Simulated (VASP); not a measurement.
# SmO3 (P6/mmm) in VASP: single point with PBE

Aim: the single point of SmO3 with PBE.

Program: VASP 6.6.1. These are calculated values, not measurements. Logs are shortened: lines on timing, memory, paths and dates and some standing lists are left out, and cuts for length are marked.

## 1. The cell of the first run

It takes space group P6/mmm (No. 191, hexagonal). Conventional cell: a = 4.130 Å, b = 4.130 Å, c = 3.152 Å, α = 90.00°, β = 90.00°, γ = 120.00°. Sm (site symmetry 6/mmm) has 12 O at 2.60 Å and 2 Sm at 3.15 Å within 3.4 Å. O (site symmetry mmm) has 4 O at 2.06 Å and 4 Sm at 2.60 Å within 2.7 Å.

## 2. Single point, PBE

The input, POSCAR:

```
SmO3
1.0
    4.1298247124      0.0000000000      0.0000000000
   -2.0649123562      3.5765331141      0.0000000000
    0.0000000000      0.0000000000      3.1515004301
Sm O
1 3
Direct
    0.0000000000      0.0000000000      0.0000000000
    0.5000000000      0.0000000000      0.5000000000
    0.0000000000      0.5000000000      0.5000000000
    0.5000000000      0.5000000000      0.5000000000
```

The input, INCAR.step1:

```
ALGO     = Normal         # electronic algorithm
EDIFF    = 1E-7           # SCF threshold, eV
ENCUT    = 520            # plane-wave cutoff, eV
GGA      = PE             # functional
ISIF     = 2              # what is computed and relaxed
ISMEAR   = 0              # smearing method
LASPH    = T              # aspherical terms in the spheres
LCHARG   = T              # write CHGCAR
LMAXMIX  = 6              # l up to which the mixer works
LREAL    = F              # projectors in reciprocal space
LWAVE    = F              # write WAVECAR
NBANDS   = 25             # bands
NELM     = 100            # most SCF steps
PREC     = Accurate       # precision mode
SIGMA    = 0.1            # smearing width, eV
```

The input, KPOINTS.step1:

```
k-points
0
Gamma
  12 12 14
```

The input, INCAR.step2:

```
ALGO     = Normal         # electronic algorithm
EDIFF    = 1E-7           # SCF threshold, eV
ENCUT    = 520            # plane-wave cutoff, eV
GGA      = PE             # functional
ICHARG   = 11             # starting density
ISIF     = 2              # what is computed and relaxed
ISMEAR   = -5             # smearing method
LASPH    = T              # aspherical terms in the spheres
LCHARG   = F              # write CHGCAR
LMAXMIX  = 6              # l up to which the mixer works
LORBIT   = 10             # projections on sites
LREAL    = F              # projectors in reciprocal space
LWAVE    = F              # write WAVECAR
NBANDS   = 25             # bands
NEDOS    = 2001           # points of the DOS
NELM     = 100            # most SCF steps
PREC     = Accurate       # precision mode
SIGMA    = 0.1            # smearing width, eV
```

The input, KPOINTS.step2:

```
k-points
0
Gamma
  18 18 21
```

Potentials or basis: VASP PAW PBE potentials, release 64 (Sm, O).

On the command line:

```sh
$ cat potpaw_PBE.64/Sm/POTCAR potpaw_PBE.64/O/POTCAR > POTCAR
$ cp INCAR.step1 INCAR
$ cp KPOINTS.step1 KPOINTS
$ mpirun -np 1 vasp_std > vasp.out
$ cp INCAR.step2 INCAR
$ cp KPOINTS.step2 KPOINTS
$ mpirun -np 1 vasp_std > vasp.out
```

OUTCAR:

```text
EDIFF = 1E-7
   ENCUT = 520
   GGA = PE
   ICHARG = 11
   ISIF = 2
   ISMEAR = -5
   LASPH = T
   LORBIT = 10
   LREAL = F
   NELM = 100
   PREC = Accurate

 ion  position               nearest neighbor table
   1  0.000  0.000  0.000-   3 2.60   4 2.60   3 2.60   4 2.60   3 2.60   3 2.60   4 2.60   4 2.60
                             2 2.60   2 2.60   2 2.60   2 2.60
   2  0.500  0.000  0.500-   1 2.60   1 2.60   1 2.60   1 2.60
   3  0.000  0.500  0.500-   1 2.60   1 2.60   1 2.60   1 2.60
   4  0.500  0.500  0.500-   1 2.60   1 2.60   1 2.60   1 2.60

  LATTYP: Found a hexagonal cell.
 ALAT       =     4.1298247124
 C/A-ratio  =     0.7631075529

  Lattice vectors:

 A1 = (   4.1298247124,   0.0000000000,   0.0000000000)
 A2 = (  -2.0649123562,   3.5765331141,   0.0000000000)
 A3 = (   0.0000000000,   0.0000000000,   3.1515004301)

Analysis of symmetry for initial positions (statically):
=====================================================================
 Subroutine PRICEL returns:
 Original cell was already a primitive cell.

 Routine SETGRP: Setting up the symmetry group for a
 hexagonal supercell.

 Subroutine GETGRP returns: Found 24 space group operations
 (whereof 24 operations were pure point group operations)
 out of a pool of 24 trial point group operations.

The static configuration has the point symmetry D_6h.

Analysis of symmetry for dynamics (positions and initial velocities):
=====================================================================
 Subroutine PRICEL returns:
 Original cell was already a primitive cell.

 Routine SETGRP: Setting up the symmetry group for a
 hexagonal supercell.

 Subroutine GETGRP returns: Found 24 space group operations
 (whereof 24 operations were pure point group operations)
 out of a pool of 24 trial point group operations.

The dynamic configuration has the point symmetry D_6h.

 Subroutine INISYM returns: Found 24 space group operations
 (whereof 24 operations are pure point group operations),
 and found     1 'primitive' translations

----------------------------------------------------------------------------------------

                                     Primitive cell

  volume of cell :      46.5491

  direct lattice vectors                    reciprocal lattice vectors
     4.129824712  0.000000000  0.000000000     0.242141028  0.139800188  0.000000000
    -2.064912356  3.576533114  0.000000000     0.000000000  0.279600375  0.000000000
     0.000000000  0.000000000  3.151500430     0.000000000  0.000000000  0.317309175
[... 102 lines left out ...]
   NUPDOWN=      -1.0000    fix difference up-down
   EMIN   =  10.00;   EMAX   =-10.00  energy-range for DOS
   EFERMI =   0.00;   METHOD = LEGACY
   ISMEAR =    -5;   SIGMA  =   0.10  broadening in eV -4-tet -1-fermi 0-gaus
   EFERMI_NEDOS =   21; number of points for ismear=-14 and -15
   IALGO  =     38    algorithm
   IMIX   =      4    mixing-type and parameters
     AMIX     =   0.40;   BMIX     =  1.00
     AMIX_MAG =   1.60;   BMIX_MAG =  1.00
  volume/ion in A,a.u.               =      11.64        78.53
  Fermi-wavevector in a.u.,A,eV,Ry     =   1.474339  2.786097 29.574655  2.173676
  Thomas-Fermi vector in A             =   2.589122
   LORBIT       =     10    0 simple, 1 ext, 2 COOP (PROOUT), +10 PAW based schemes
   GGA     = PE    functional components
   LHFCALC =     F    Hartree Fock is set to
   AEXX    =    0.0000 exact exchange contribution
   IVDW    =     0    specifies the selected vdW correction
   LEPSILON=     F    determine dielectric tensor
   LRPA    =     F    only Hartree local field effects (RPA)
 non-spin polarized calculation
 Fermi weights with tetrahedron method with Bloechl corrections
  energy-cutoff  :      520.00
  volume of cell :       46.55
 maximum number of plane-waves:      1278
 NGX is ok and might be reduce to    32

 number of electron      33.9999985 magnetization

 Free energy of the ion-electron system (eV)
  ---------------------------------------------------
  ext. energy  EPLUGINS =         0.00000000
  ---------------------------------------------------
  free energy    TOTEN  =       -24.19399941 eV

  energy without entropy =      -24.19399941  energy(sigma->0) =      -24.19399941

 E-fermi :   3.8813     XC(G=0): -11.6061

 val. band max:        3.8841709424   @ k =   0.5000   0.0000   0.1905
 cond. band min:       3.8767691058   @ k =   0.2222   0.1667   0.3810
 fundamental gap:     -0.0074018366
 Fermi energy:         3.8812889974

 k-point     1 :       0.0000    0.0000    0.0000
  band No.  band energies     occupation
      1     -35.4319      2.00000
      2     -16.3917      2.00000
      3     -14.9437      2.00000
      4     -14.9437      2.00000
      5     -14.4251      2.00000
      6     -12.5151      2.00000
[... 661 lines left out ...]
     24       6.3955      0.00000
     25       8.8662      0.00000

 [... further k-points ...]

------------------------ aborting loop because EDIFF is reached ----------------------------------------

  FORCE on cell =-STRESS in cart. coord.  units (eV):
  Direction    XX          YY          ZZ          XY          YZ          ZX
  --------------------------------------------------------------------------------------
  -------------------------------------------------------------------------------------
  Total       -2.1408265     -2.1408265     -0.1276352      0.0000000      0.0000000      0.0000000
  in kB      -73.6852915    -73.6852915     -4.3930873      0.0000000      0.0000000      0.0000000
  external PRESSURE =     -50.5878901 kB  Pullay stress =       0.0000000 kB

 VOLUME and BASIS-vectors are now :
 -----------------------------------------------------------------------------
  energy-cutoff  :      520.00
  volume of cell :       46.55
      direct lattice vectors                 reciprocal lattice vectors
     4.129824712  0.000000000  0.000000000     0.242141028  0.139800188  0.000000000
    -2.064912356  3.576533114  0.000000000     0.000000000  0.279600375  0.000000000
     0.000000000  0.000000000  3.151500430     0.000000000  0.000000000  0.317309175

 POSITION                                       TOTAL-FORCE (eV/Angst)
 -----------------------------------------------------------------------------------
      0.00000      0.00000      0.00000        -0.000000      0.000000      0.000000
      2.06491      0.00000      1.57575        -0.000000      0.000000      0.000000
     -1.03246      1.78827      1.57575         0.000000      0.000000      0.000000
      1.03246      1.78827      1.57575        -0.000000      0.000000      0.000000
 -----------------------------------------------------------------------------------
    total drift:                                0.000000      0.000000     -0.000000

  FREE ENERGIE OF THE ION-ELECTRON SYSTEM (eV)
  ---------------------------------------------------
  free  energy   TOTEN  =       -24.1939994092 eV

  energy  without entropy=      -24.1939994092  energy(sigma->0) =      -24.19399941

 total charge

# of ion       s       p       d       f       tot
--------------------------------------------------
    1        2.001   5.623   0.417   5.254  13.295
    2        1.624   3.181   0.000   0.000   4.804
    3        1.624   3.181   0.000   0.000   4.804
    4        1.624   3.181   0.000   0.000   4.804
--------------------------------------------------
tot          6.872  15.165   0.417   5.254  27.708
```

OUTCAR.step1:

```text
EDIFF = 1E-7
   ENCUT = 520
   GGA = PE
   ISIF = 2
[... 904 lines left out ...]
      0.00000      0.00000      0.00000        -0.000000      0.000000      0.000000
      2.06491      0.00000      1.57575         0.000000      0.000000      0.000000
     -1.03246      1.78827      1.57575        -0.000000      0.000000      0.000000
      1.03246      1.78827      1.57575        -0.000000      0.000000      0.000000
 -----------------------------------------------------------------------------------
    total drift:                                0.000000      0.000000     -0.000000

  FREE ENERGIE OF THE ION-ELECTRON SYSTEM (eV)
  ---------------------------------------------------
  free  energy   TOTEN  =       -24.2735596272 eV

  energy  without entropy=      -24.1236636659  energy(sigma->0) =      -24.19861165
```

OSZICAR.step1:

```text
N       E                     dE             d eps       ncg     rms          rms(c)
[... 41 lines left out ...]
DAV:  42    -0.242735682112E+02    0.12315E-05   -0.24590E-06 13430   0.148E-02    0.304E-01
DAV:  43    -0.242735636731E+02    0.45381E-05   -0.22471E-06 10325   0.320E-02    0.273E-01
DAV:  44    -0.242735602989E+02    0.33742E-05   -0.21997E-06 10263   0.436E-02    0.225E-01
DAV:  45    -0.242735599737E+02    0.32515E-06   -0.94646E-07 11771   0.197E-02    0.173E-01
DAV:  46    -0.242735597519E+02    0.22187E-06   -0.68853E-07 10519   0.179E-02    0.954E-02
DAV:  47    -0.242735595299E+02    0.22200E-06   -0.96869E-07  9893   0.232E-02    0.402E-02
DAV:  48    -0.242735596602E+02   -0.13033E-06   -0.28701E-07  7722   0.502E-03    0.189E-02
DAV:  49    -0.242735596272E+02    0.32999E-07   -0.17147E-07  5566   0.559E-03
   1 F= -.24273560E+02 E0= -.24198612E+02  d E =-.149896E+00
```

Run time: 10 min. Hardware: 1 thread of AMD EPYC 9R45 (Zen 5), shared host; peak memory 0.54 GiB.

Results:

- Valence electrons inside the program's atomic spheres: Sm 13.29; O 4.80

Caveat: spin-orbit coupling is left out, which moves the levels of the heavy elements; the run has no spin polarisation; semilocal functionals describe open f shells poorly, which spoils levels, moments and volumes; tetrahedron occupations give inexact forces and stress in metals. Spin polarisation is off, so any magnetic state and its effect on volume and gap are missing.
